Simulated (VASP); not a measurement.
# MgO in VASP: a series of runs

The runs below take MgO through single point, with LDA.

Program: VASP 6.6.1. These are calculated values, not measurements. Logs are shortened: lines on timing, memory, paths and dates and some standing lists are left out, and cuts for length are marked.

**1. The cell of the first run**

The cell holds a slab with vacuum, 2 atoms: a = 3.166 Å, b = 3.166 Å, c = 28.000 Å, α = 90.00°, β = 90.00°, γ = 120.00°.

**2. Single point, LDA**

Contents of INCAR:

```
PREC = Accurate
ENCUT = 520
EDIFF = 1E-6
ISMEAR = 0
SIGMA = 0.02
LREAL = F
LASPH = T
NELM = 120
ALGO = Normal
ISIF = 2
LWAVE = F
LCHARG = F
LDIPOL = T
IDIPOL = 3
DIPOL = 0.5 0.5 0.500
GGA = CA
NBANDS = 11
GGA_COMPAT = F
NELMDL = -8
```

Contents of KPOINTS:

```
Automatic mesh
0
Gamma
  9 9 1
```

Contents of POSCAR:

```
MgO
1.0
    3.1660000000      0.0000000000      0.0000000000
   -1.5830000000      2.7418364284      0.0000000000
    0.0000000000      0.0000000000     28.0000000000
Mg O
1 1
Direct
    0.3333333333      0.6666666667      0.5153035714
    0.6666666667      0.3333333333      0.4846964286
```

Potentials or basis: VASP PAW LDA potentials, release 64 (Mg, O).

The run is started by

```console
$ cat potpaw_LDA.64/Mg/POTCAR potpaw_LDA.64/O/POTCAR > POTCAR
$ mpirun -np 1 vasp_std > vasp.out
```

OUTCAR:

```text
PREC = Accurate
   ENCUT = 520
   EDIFF = 1E-6
   ISMEAR = 0
   LREAL = F
   LASPH = T
   NELM = 120
   ISIF = 2
   GGA = CA
   NELMDL = -8

 ion  position               nearest neighbor table
   1  0.333  0.667  0.515-   2 2.02   2 2.02   2 2.02
   2  0.667  0.333  0.485-   1 2.02   1 2.02   1 2.02

  LATTYP: Found a hexagonal cell.
 ALAT       =     3.1660000000
 C/A-ratio  =     8.8439671510

  Lattice vectors:

 A1 = (   3.1660000000,   0.0000000000,   0.0000000000)
 A2 = (  -1.5830000000,   2.7418364284,   0.0000000000)
 A3 = (   0.0000000000,   0.0000000000,  28.0000000000)

Analysis of symmetry for initial positions (statically):
=====================================================================
 Subroutine PRICEL returns:
 Original cell was already a primitive cell.

 Routine SETGRP: Setting up the symmetry group for a
 hexagonal supercell.

 Subroutine GETGRP returns: Found  6 space group operations
 (whereof  6 operations were pure point group operations)
 out of a pool of 24 trial point group operations.

The static configuration has the point symmetry C_3v.

Analysis of symmetry for dynamics (positions and initial velocities):
=====================================================================
 Subroutine PRICEL returns:
 Original cell was already a primitive cell.

 Routine SETGRP: Setting up the symmetry group for a
 hexagonal supercell.

 Subroutine GETGRP returns: Found  6 space group operations
 (whereof  6 operations were pure point group operations)
 out of a pool of 24 trial point group operations.

The dynamic configuration has the point symmetry C_3v.

 Subroutine INISYM returns: Found  6 space group operations
 (whereof  6 operations are pure point group operations),
 and found     1 'primitive' translations

----------------------------------------------------------------------------------------

                                     Primitive cell

  volume of cell :     243.0583

  direct lattice vectors                    reciprocal lattice vectors
     3.166000000  0.000000000  0.000000000     0.315855970  0.182359529  0.000000000
    -1.583000000  2.741836428  0.000000000     0.000000000  0.364719058  0.000000000
     0.000000000  0.000000000 28.000000000     0.000000000  0.000000000  0.035714286

  length of vectors
     3.166000000  3.166000000 28.000000000     0.364719058  0.364719058  0.035714286

  position of ions in fractional coordinates (direct lattice)
     0.333333333  0.666666667  0.515303571
     0.666666667  0.333333333  0.484696429

[... 78 lines left out ...]
   ISMEAR =     0;   SIGMA  =   0.02  broadening in eV -4-tet -1-fermi 0-gaus
   EFERMI_NEDOS =   21; number of points for ismear=-14 and -15
   IALGO  =     38    algorithm
   IMIX   =      4    mixing-type and parameters
     AMIX     =   0.40;   BMIX     =  1.00
     AMIX_MAG =   1.60;   BMIX_MAG =  1.00
  volume/ion in A,a.u.               =     121.53       820.12
  Fermi-wavevector in a.u.,A,eV,Ry     =   0.524648  0.991441  3.745078  0.275255
  Thomas-Fermi vector in A             =   1.544500
   LORBIT       =      0    0 simple, 1 ext, 2 COOP (PROOUT), +10 PAW based schemes
   GGA     = CA    functional components
   LHFCALC =     F    Hartree Fock is set to
   AEXX    =    0.0000 exact exchange contribution
   IVDW    =     0    specifies the selected vdW correction
   LEPSILON=     F    determine dielectric tensor
   LRPA    =     F    only Hartree local field effects (RPA)
 non-spin polarized calculation
 Gauss-broadening in eV      SIGMA  =   0.02
  energy-cutoff  :      520.00
  volume of cell :      243.06
 maximum number of plane-waves:      6580
 NGX is ok and might be reduce to    24
   NGX = 11   NGY = 11   NGZ =105

 number of electron       7.9999999 magnetization

 dipolmoment           0.000000      0.000000     -0.290210 electrons x Angstroem

 Free energy of the ion-electron system (eV)
  ---------------------------------------------------
  ext. energy  EPLUGINS =         0.00000000
  ---------------------------------------------------
  free energy    TOTEN  =       -10.21987389 eV

  energy without entropy =      -10.21987389  energy(sigma->0) =      -10.21987389

 E-fermi :  -5.0433     XC(G=0):  -1.5900

 val. band max:       -5.1697026780   @ k =   0.0000   0.0000   0.0000
 cond. band min:      -4.8001533953   @ k =   0.0000   0.0000   0.0000
 fundamental gap:      0.3695492827
 Fermi energy:        -5.0432518500

 k-point     1 :       0.0000    0.0000    0.0000
  band No.  band energies     occupation
      1     -20.5755      2.00000
      2      -7.8701      2.00000
      3      -5.1697      2.00000
      4      -5.1697      2.00000
      5      -4.8002      0.00000
      6      -2.3587      0.00000
      7      -1.7752      0.00000
      8      -0.7877      0.00000
      9       0.5130      0.00000
     10       1.8804      0.00000
     11       3.0321      0.00000
[... 141 lines left out ...]
 k-point    12 :       0.3333    0.3333    0.0000
  band No.  band energies     occupation
      1     -20.0221      2.00000
      2      -6.9527      2.00000
      3      -6.7782      2.00000
      4      -5.9232      2.00000
      5      -0.3538      0.00000
      6      -0.2846      0.00000
      7       0.8604      0.00000
      8       3.9155      0.00000
      9       4.1947      0.00000
     10       4.2660      0.00000
     11       4.7162      0.00000

------------------------ aborting loop because EDIFF is reached ----------------------------------------

 vacuum level on the upper side and lower side of the slab       (xc-potential included)        -3.018         2.960

  FORCE on cell =-STRESS in cart. coord.  units (eV):
  Direction    XX          YY          ZZ          XY          YZ          ZX
  --------------------------------------------------------------------------------------
  -------------------------------------------------------------------------------------
  Total       -0.7555608     -0.7555608     -3.6191208     -0.0000000      0.0000000      0.0000000
  in kB       -4.9804607     -4.9804607    -23.8563050     -0.0000000      0.0000000      0.0000000
  external PRESSURE =     -11.2724088 kB  Pullay stress =       0.0000000 kB

 VOLUME and BASIS-vectors are now :
 -----------------------------------------------------------------------------
  energy-cutoff  :      520.00
  volume of cell :      243.06
      direct lattice vectors                 reciprocal lattice vectors
     3.166000000  0.000000000  0.000000000     0.315855970  0.182359529  0.000000000
    -1.583000000  2.741836428  0.000000000     0.000000000  0.364719058  0.000000000
     0.000000000  0.000000000 28.000000000     0.000000000  0.000000000  0.035714286

 POSITION                                       TOTAL-FORCE (eV/Angst)
 -----------------------------------------------------------------------------------
     -0.00000      1.82789     14.42850        -0.000000     -0.000000     -4.236614
      1.58300      0.91395     13.57150         0.000000      0.000000      4.236614
 -----------------------------------------------------------------------------------
    total drift:                               -0.000000      0.000000     -0.000258

  FREE ENERGIE OF THE ION-ELECTRON SYSTEM (eV)
  ---------------------------------------------------
  free  energy   TOTEN  =       -10.2198738896 eV

  energy  without entropy=      -10.2198738896  energy(sigma->0) =      -10.21987389

 vacuum level on the upper side and lower side of the slab        -2.369         3.733
```

OSZICAR:

```text
N       E                     dE             d eps       ncg     rms          rms(c)
DAV:   1     0.691318260111E+02    0.69132E+02   -0.23949E+03   264   0.452E+02
DAV:   2    -0.233835816207E+01   -0.71470E+02   -0.59666E+02   411   0.967E+01
DAV:   3    -0.139492880026E+02   -0.11611E+02   -0.11599E+02   321   0.587E+01
[... 18 lines left out ...]
DAV:  22    -0.102198594844E+02   -0.30267E-04   -0.61524E-06   294   0.498E-03    0.134E-03
DAV:  23    -0.102198662127E+02   -0.67283E-05   -0.54668E-07   308   0.163E-03    0.682E-04
DAV:  24    -0.102198714741E+02   -0.52614E-05   -0.37272E-07   273   0.148E-03    0.293E-04
DAV:  25    -0.102198732122E+02   -0.17381E-05   -0.34874E-08   303   0.600E-04    0.148E-04
DAV:  26    -0.102198738896E+02   -0.67745E-06   -0.16706E-08   287   0.358E-04
   1 F= -.10219874E+02 E0= -.10219874E+02  d E =-.121394E-20
```

Wall time 45 s (1 thread of Intel Xeon Platinum 8175M at 2.50GHz (Skylake/Cascade Lake), shared host); peak memory 0.27 GiB.

Results:

| Property | Result |
| --- | --- |
| Free energy | -10.2199 eV |
| Largest force | 4.237 eV/Å |
| Band gap on the k mesh | 0.37 eV, direct |

Forces on the atoms (eV/Å):
```
Mg   0.000  0.000 -4.237
O    0.000  0.000  4.237
```

Levels at points of the mesh, in eV from the valence-band top:
```tsv
k point	band 1	band 2	band 3	band 4	band 5	band 6	band 7	band 8
(0.00, 0.00, 0.00)	-15.41	-2.70	0.00	0.00	0.37	2.81	3.39	4.38
```

**3. Single point, LDA**

Contents of INCAR:

```
SYSTEM = MgO
ALGO     = Normal         ! electronic algorithm
DIPOL    = 0.5 0.5 0.500
EDIFF    = 1E-6           ! SCF threshold, eV
ENCUT    = 520            ! plane-wave cutoff, eV
GGA_COMPAT= .False.      
IDIPOL   = 3            
ISIF     = 2              ! what is computed and relaxed
ISMEAR   = 0              ! smearing method
LASPH    = .True.         ! aspherical terms in the spheres
LCHARG   = .False.        ! write CHGCAR
LDIPOL   = .True.       
LREAL    = .False.        ! projectors in reciprocal space
LWAVE    = .False.        ! write WAVECAR
NBANDS   = 11             ! bands
NELM     = 120            ! most SCF steps
NELMDL   = -8           
PREC     = Accurate       ! precision mode
SIGMA    = 0.02           ! smearing width, eV
```

Contents of KPOINTS:

```
k-points
0
Gamma
  9 9 1
  0 0 0
```

Contents of POSCAR:

```
MgO
1.0
    3.1660000000      0.0000000000      0.0000000000
   -1.5830000000      2.7418364284      0.0000000000
    0.0000000000      0.0000000000     28.0000000000
Mg O
1 1
Direct
    0.3333333333      0.6666666667      0.5076607143
    0.6666666667      0.3333333333      0.4923392857
```

Potentials or basis: VASP PAW LDA potentials, release 64 (Mg, O).

The run is started by

```console
$ cat potpaw_LDA.64/Mg/POTCAR potpaw_LDA.64/O/POTCAR > POTCAR
$ mpirun -np 1 vasp_std > vasp.out
```

Wall time 45 s (1 thread of Intel Xeon Platinum 8175M at 2.50GHz (Skylake/Cascade Lake), shared host); peak memory 0.27 GiB.

It converged, with:

- Free energy: -11.5672 eV
- Largest force: 2.034 eV/Å
- Band gap on the k mesh: 2.22 eV, direct

Forces in eV/Å, atoms in the order of the input:
```
Mg   0.000  0.000 -2.034
O    0.000  0.000  2.034
```

Levels at points of the mesh, in eV from the valence-band top:
| k point | band 1 | band 2 | band 3 | band 4 | band 5 | band 6 | band 7 | band 8 |
| --- | --- | --- | --- | --- | --- | --- | --- | --- |
| (0.00, 0.00, 0.00) | -15.08 | -1.39 | 0.00 | 0.00 | 2.22 | 4.28 | 4.81 | 5.75 |

**4. Single point, LDA**

Contents of INCAR:

```
ALGO = Normal
DIPOL = 0.5 0.5 0.500
EDIFF = 1E-6
ENCUT = 520
GGA = CA
GGA_COMPAT = F
IDIPOL = 3
ISIF = 2
ISMEAR = 0
LASPH = T
LCHARG = F
LDIPOL = T
LREAL = F
LWAVE = F
NBANDS = 11
NELM = 120
NELMDL = -8
PREC = Accurate
SIGMA = 0.02
```

Contents of KPOINTS:

```
k-points
0
Gamma
  9 9 1
```

Contents of POSCAR:

```
MgO
1.0
    3.1660000000      0.0000000000      0.0000000000
   -1.5830000000      2.7418364284      0.0000000000
    0.0000000000      0.0000000000     28.0000000000
Mg O
1 1
Direct
    0.3333333333      0.6666666667      0.5127500000
    0.6666666667      0.3333333333      0.4872500000
```

The run is started by

```console
$ cat potpaw_LDA.64/Mg/POTCAR potpaw_LDA.64/O/POTCAR > POTCAR
$ mpirun -np 1 vasp_std > vasp.out
```

It took 45 s on 1 thread of Intel Xeon Platinum 8175M at 2.50GHz (Skylake/Cascade Lake), shared host; peak memory 0.27 GiB.

It converged, with:

* Free energy: -10.7758 eV
* Largest force: 3.526 eV/Å
* Band gap on the k mesh: 0.93 eV, direct

Forces on the atoms (eV/Å):
```
Mg   0.000  0.000 -3.526
O    0.000  0.000  3.526
```

Levels at points of the mesh, in eV from the valence-band top:
| k point | band 2 | band 3 | band 4 | band 5 | band 6 | band 7 |
| --- | --- | --- | --- | --- | --- | --- |
| (0.00, 0.00, 0.00) | -2.21 | 0.00 | 0.00 | 0.93 | 3.25 | 3.80 |
